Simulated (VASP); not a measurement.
# Rb (Fd-3m) in VASP: a series of runs

The runs below take Rb through single point, with PBEsol.

Everything below comes from runs of VASP 6.6.1. Logs are shortened: lines on timing, memory, paths and dates and some standing lists are left out, and cuts for length are marked.

### 1 The cell of the first run

Symmetry: Fd-3m, No. 227, cubic system. Conventional cell: a = 8.109 Å, b = 8.109 Å, c = 8.109 Å, α = 90.00°, β = 90.00°, γ = 90.00°. Within 4.6 Å of Rb (site symmetry -43m) lie 4 Rb at 3.51 Å.

This isn't the form of Rb at room conditions, which is bcc.

### 2 Single point, PBEsol

File INCAR:

```
ALGO     = Normal         # electronic algorithm
EDIFF    = 1E-6           # SCF threshold, eV
ENCUT    = 520            # plane-wave cutoff, eV
GGA      = PS             # functional
ISIF     = 2              # what is computed and relaxed
ISMEAR   = -1             # smearing method
LASPH    = T              # aspherical terms in the spheres
LCHARG   = F              # write CHGCAR
LREAL    = F              # projectors in reciprocal space
LWAVE    = F              # write WAVECAR
NBANDS   = 16             # bands
NELM     = 60             # most SCF steps
PREC     = Accurate       # precision mode
SIGMA    = 0.05           # smearing width, eV
```

File KPOINTS:

```
k-points
0
Gamma
  8 8 8
```

File POSCAR:

```
Rb
1.0
    0.0000000000      4.0546314088      4.0546314088
    4.0546314088      0.0000000000      4.0546314088
    4.0546314088      4.0546314088      0.0000000000
Rb
2
Direct
   -0.1250000000     -0.1250000000     -0.1250000000
    0.1250000000      0.1250000000      0.1250000000
```

Potentials or basis: VASP PAW PBE potentials, release 64 (Rb_sv).

On the command line:

```bash
$ cat potpaw_PBE.64/Rb_sv/POTCAR > POTCAR
$ mpirun -np 1 vasp_std > vasp.out
```

OUTCAR:

```text
EDIFF = 1E-6
   ENCUT = 520
   GGA = PS
   ISIF = 2
   ISMEAR = -1
   LASPH = T
   LREAL = F
   NELM = 60
   PREC = Accurate

 ion  position               nearest neighbor table
   1  0.875  0.875  0.875-   2 3.51   2 3.51   2 3.51   2 3.51
   2  0.125  0.125  0.125-   1 3.51   1 3.51   1 3.51   1 3.51

  LATTYP: Found a face centered cubic cell.
 ALAT       =     8.1092628176

  Lattice vectors:

 A1 = (   0.0000000000,   4.0546314088,   4.0546314088)
 A2 = (   4.0546314088,   0.0000000000,   4.0546314088)
 A3 = (   4.0546314088,   4.0546314088,   0.0000000000)

Analysis of symmetry for initial positions (statically):
=====================================================================
 Subroutine PRICEL returns:
 Original cell was already a primitive cell.

 Routine SETGRP: Setting up the symmetry group for a
 face centered cubic supercell.

 Subroutine GETGRP returns: Found 48 space group operations
 (whereof 12 operations were pure point group operations)
 out of a pool of 48 trial point group operations.

The static configuration has the point symmetry D_3d.
 The point group associated with its full space group is O_h .

Analysis of symmetry for dynamics (positions and initial velocities):
=====================================================================
 Subroutine PRICEL returns:
 Original cell was already a primitive cell.

 Routine SETGRP: Setting up the symmetry group for a
 face centered cubic supercell.

 Subroutine GETGRP returns: Found 48 space group operations
 (whereof 12 operations were pure point group operations)
 out of a pool of 48 trial point group operations.

The dynamic configuration has the point symmetry D_3d.
 The point group associated with its full space group is O_h .

 Subroutine INISYM returns: Found 48 space group operations
 (whereof 12 operations are pure point group operations),
 and found     1 'primitive' translations

----------------------------------------------------------------------------------------

                                     Primitive cell

  volume of cell :     133.3166

  direct lattice vectors                    reciprocal lattice vectors
     0.000000000  4.054631409  4.054631409    -0.123315771  0.123315771  0.123315771
     4.054631409  0.000000000  4.054631409     0.123315771 -0.123315771  0.123315771
     4.054631409  4.054631409  0.000000000     0.123315771  0.123315771 -0.123315771

  length of vectors
     5.734114729  5.734114729  5.734114729     0.213589181  0.213589181  0.213589181

  position of ions in fractional coordinates (direct lattice)
     0.875000000  0.875000000  0.875000000
     0.125000000  0.125000000  0.125000000

  ion indices of the primitive-cell ions
   primitive index   ion index
                 1           1
                 2           2

----------------------------------------------------------------------------------------

 KPOINTS: k-points

Automatic generation of k-mesh.
 Grid dimensions read from file:
 generate k-points for:    8    8    8

 Generating k-lattice:

  Cartesian coordinates                     Fractional coordinates (reciprocal lattice)
    -0.015414471  0.015414471  0.015414471     0.125000000  0.000000000  0.000000000
     0.015414471 -0.015414471  0.015414471     0.000000000  0.125000000  0.000000000
     0.015414471  0.015414471 -0.015414471     0.000000000  0.000000000  0.125000000

  Length of vectors
     0.026698648  0.026698648  0.026698648

  Shift w.r.t. Gamma in fractional coordinates (k-lattice)
     0.000000000  0.000000000  0.000000000

 Subroutine IBZKPT returns following result:
 ===========================================

 Found     29 irreducible k-points:

 Following reciprocal coordinates:
            Coordinates               Weight
  0.000000  0.000000  0.000000      1.000000
  0.125000  0.000000  0.000000      8.000000
  0.250000  0.000000  0.000000      8.000000
  0.375000  0.000000  0.000000      8.000000
  0.500000  0.000000  0.000000      4.000000
  0.125000  0.125000  0.000000      6.000000
[... 16 lines left out ...]
  0.500000  0.250000  0.125000     48.000000
 -0.375000  0.250000  0.125000     24.000000
 [... further k-points ...]
   k-points           NKPTS =     29   k-points in BZ     NKDIM =     29   number of bands    NBANDS=     16
   number of dos      NEDOS =    301   number of ions     NIONS =      2
   total plane-waves  NPLWV = 110592
   dimension x,y,z NGX =    48 NGY =   48 NGZ =   48
   dimension x,y,z NGXF=    96 NGYF=   96 NGZF=   96
   ions per type =               2
   NGX,Y,Z   is equivalent  to a cutoff of  13.92, 13.92, 13.92 a.u.
   NGXF,Y,Z  is equivalent  to a cutoff of  27.83, 27.83, 27.83 a.u.
 SYSTEM =  unknown system
   PREC   = accura    normal or accurate (medium, high low for compatibility)
   ISTART =      0    job   : 0-new  1-cont  2-samecut
   ICHARG =      2    charge: 1-file 2-atom 10-const
   ISPIN  =      1    spin polarized calculation?
   LNONCOLLINEAR =      F non collinear calculations
   LSORBIT =      F    spin-orbit coupling
   LASPH  =      T    aspherical Exc in radial PAW
   ENCUT  =  520.0 eV  38.22 Ry    6.18 a.u.  10.66 10.66 10.66*2*pi/ulx,y,z
   NELM   =     60;   NELMIN=  2; NELMDL= -5     # of ELM steps
   EDIFF  = 0.1E-05   stopping-criterion for ELM
   LREAL  =      F    real-space projection
   EDIFFG = 0.1E-04   stopping-criterion for IOM
   NSW    =      0    number of steps for IOM
   IBRION =     -1    ionic relax: 0-MD 1-quasi-New 2-CG
   NFREE  =      0    steps in history (QN), initial steepest desc. (CG)
   ISIF   =      2    stress and relaxation
   ISYM   =      2    0-nonsym 1-usesym 2-fastsym
   POTIM  = 0.5000    time-step for ionic-motion
   TEBEG  =    0.0;   TEEND  =   0.0 temperature during run
   PSTRESS=    0.0 pullay stress
   NELECT =      18.0000    total number of electrons
   NUPDOWN=      -1.0000    fix difference up-down
   EMIN   =  10.00;   EMAX   =-10.00  energy-range for DOS
   EFERMI =   0.00;   METHOD = LEGACY
   ISMEAR =    -1;   SIGMA  =   0.05  broadening in eV -4-tet -1-fermi 0-gaus
   EFERMI_NEDOS =   21; number of points for ismear=-14 and -15
   IALGO  =     38    algorithm
   IMIX   =      4    mixing-type and parameters
     AMIX     =   0.40;   BMIX     =  1.00
     AMIX_MAG =   1.60;   BMIX_MAG =  1.00
  volume/ion in A,a.u.               =      66.66       449.83
  Fermi-wavevector in a.u.,A,eV,Ry     =   0.839855  1.587096  9.596956  0.705356
  Thomas-Fermi vector in A             =   1.954142
   LORBIT       =      0    0 simple, 1 ext, 2 COOP (PROOUT), +10 PAW based schemes
   GGA     = PS    functional components
   LHFCALC =     F    Hartree Fock is set to
   AEXX    =    0.0000 exact exchange contribution
   IVDW    =     0    specifies the selected vdW correction
   LEPSILON=     F    determine dielectric tensor
   LRPA    =     F    only Hartree local field effects (RPA)
 non-spin polarized calculation
  energy-cutoff  :      520.00
  volume of cell :      133.32
 maximum number of plane-waves:      3647
 NGX is ok and might be reduce to    48

 number of electron      18.0000000 magnetization

 Free energy of the ion-electron system (eV)
  ---------------------------------------------------
  ext. energy  EPLUGINS =         0.00000000
  ---------------------------------------------------
  free energy    TOTEN  =        -0.98623000 eV

  energy without entropy =       -0.97028210  energy(sigma->0) =       -0.97825605

 E-fermi :   0.8143     XC(G=0):  -6.3456

 val. band max:        0.7460849758   @ k =  -0.3750   0.3750   0.1250
 cond. band min:       0.8298643225   @ k =   0.5000   0.1250   0.0000
 fundamental gap:      0.0837793467
 Fermi energy:         0.8143385464

 k-point     1 :       0.0000    0.0000    0.0000
  band No.  band energies     occupation
      1     -28.8048      2.00000
      2     -28.5873      2.00000
      3     -13.0834      2.00000
      4     -13.0834      2.00000
      5     -13.0834      2.00000
      6     -12.5555      2.00000
[... 8 lines left out ...]
     15       4.0184      0.00000
     16       4.0184      0.00000

 k-point     2 :       0.1250    0.0000    0.0000
  band No.  band energies     occupation
      1     -28.7987      2.00000
      2     -28.5936      2.00000
      3     -13.0949      2.00000
      4     -13.0949      2.00000
      5     -13.0868      2.00000
      6     -12.5559      2.00000
[... 8 lines left out ...]
     15       3.6423      0.00000
     16       4.0099      0.00000

 k-point     3 :       0.2500    0.0000    0.0000
  band No.  band energies     occupation
      1     -28.7823      2.00000
      2     -28.6104      2.00000
      3     -13.1208      2.00000
      4     -13.1208      2.00000
      5     -13.0961      2.00000
      6     -12.5551      2.00000
[... 8 lines left out ...]
     15       3.8757      0.00000
     16       4.1629      0.00000

 k-point     4 :       0.3750    0.0000    0.0000
  band No.  band energies     occupation
      1     -28.7618      2.00000
      2     -28.6314      2.00000
      3     -13.1444      2.00000
      4     -13.1444      2.00000
      5     -13.1070      2.00000
      6     -12.5522      2.00000
[... 8 lines left out ...]
     15       3.8159      0.00000
     16       4.6459      0.00000
[... 324 lines left out ...]
 k-point    22 :       0.3750    0.2500    0.1250
  band No.  band energies     occupation
      1     -28.7675      2.00000
      2     -28.6255      2.00000
      3     -13.1810      2.00000
      4     -13.1517      2.00000
      5     -13.0248      2.00000
      6     -12.6298      2.00000
[... 8 lines left out ...]
     15       3.9845      0.00000
     16       4.1347      0.00000

 k-point    23 :       0.5000    0.2500    0.1250
  band No.  band energies     occupation
      1     -28.7469      2.00000
      2     -28.6465      2.00000
      3     -13.2137      2.00000
      4     -13.1723      2.00000
      5     -12.9987      2.00000
      6     -12.6574      2.00000
[... 8 lines left out ...]
     15       4.0619      0.00000
     16       4.3831      0.00000

 k-point    24 :      -0.3750    0.2500    0.1250
  band No.  band energies     occupation
      1     -28.7352      2.00000
      2     -28.6584      2.00000
      3     -13.2255      2.00000
      4     -13.1817      2.00000
      5     -12.9872      2.00000
      6     -12.6691      2.00000
[... 8 lines left out ...]
     15       4.1448      0.00000
     16       4.6151      0.00000

 [... further k-points ...]

------------------------ aborting loop because EDIFF is reached ----------------------------------------

  FORCE on cell =-STRESS in cart. coord.  units (eV):
  Direction    XX          YY          ZZ          XY          YZ          ZX
  --------------------------------------------------------------------------------------
  -------------------------------------------------------------------------------------
  Total        1.6681354      1.6681354      1.6681354      0.0000000     -0.0000000      0.0000000
  in kB       20.0473861     20.0473861     20.0473861      0.0000000     -0.0000000      0.0000000
  external PRESSURE =      20.0473861 kB  Pullay stress =       0.0000000 kB

 VOLUME and BASIS-vectors are now :
 -----------------------------------------------------------------------------
  energy-cutoff  :      520.00
  volume of cell :      133.32
      direct lattice vectors                 reciprocal lattice vectors
     0.000000000  4.054631409  4.054631409    -0.123315771  0.123315771  0.123315771
     4.054631409  0.000000000  4.054631409     0.123315771 -0.123315771  0.123315771
     4.054631409  4.054631409  0.000000000     0.123315771  0.123315771 -0.123315771

 POSITION                                       TOTAL-FORCE (eV/Angst)
 -----------------------------------------------------------------------------------
      7.09560      7.09560      7.09560         0.000000      0.000000     -0.000000
      1.01366      1.01366      1.01366        -0.000000     -0.000000      0.000000
 -----------------------------------------------------------------------------------
    total drift:                                0.000000      0.000000      0.000000

  FREE ENERGIE OF THE ION-ELECTRON SYSTEM (eV)
  ---------------------------------------------------
  free  energy   TOTEN  =        -0.9862300049 eV

  energy  without entropy=       -0.9702821035  energy(sigma->0) =       -0.97825605
```

It took 36 s on 1 thread of Intel Xeon 6975P-C (Granite Rapids), shared host; peak memory 0.31 GiB.

What came out:

| Property | Result |
| --- | --- |
| Free energy | -0.9862 eV |
| Pressure | 2.0 GPa |
| Band gap on the k mesh | zero (bands 9 and 10 overlap by 0.37 eV) |

Caveat: the PAW data sets were made with another functional, which shifts forces and pressure a little.

### 3 Single point, PBEsol

File INCAR:

```
SYSTEM = Rb
ALGO = Normal
EDIFF = 1E-7
ENCUT = 520
GGA = PS
ISIF = 2
ISMEAR = -1
LASPH = .TRUE.
LCHARG = .FALSE.
LREAL = .FALSE.
LWAVE = .FALSE.
NBANDS = 16
NELM = 80
PREC = Accurate
SIGMA = 0.05
```

File KPOINTS:

```
k-points
0
G
  8 8 8
  0 0 0
```

POSCAR is that of step 2.

Potentials or basis: VASP PAW PBE potentials, release 64 (Rb_sv).

On the command line:

```bash
$ cat potpaw_PBE.64/Rb_sv/POTCAR > POTCAR
$ mpirun -np 1 vasp_std > vasp.out
```

Run time: 53 s. Hardware: 1 thread of Intel Xeon 6975P-C (Granite Rapids), shared host; peak memory 0.31 GiB.

It converged, with:

```yaml
Free_energy: -0.9862 eV
Pressure: 2.0 GPa
Band_gap_on_the_k_mesh: zero (bands 9 and 10 overlap by 0.37 eV)
```

Levels at points of the mesh, in eV from the Fermi level:
| k point | band 7 | band 8 | band 9 | band 10 | band 11 | band 12 |
| --- | --- | --- | --- | --- | --- | --- |
| (0.00, 0.00, 0.00) | -13.37 | -13.37 | -2.35 | 2.05 | 2.05 | 2.49 |
| (0.50, 0.00, 0.00) | -13.29 | -13.29 | -0.53 | -0.18 | 1.60 | 1.60 |
| (0.50, 0.50, 0.00) | -13.22 | -13.22 | 0.03 | 0.03 | 1.37 | 1.37 |

Caveat: the PAW data sets were made with another functional, which shifts forces and pressure a little.

The gap in the log of VASP goes by the Fermi energy; the results here count the filled bands.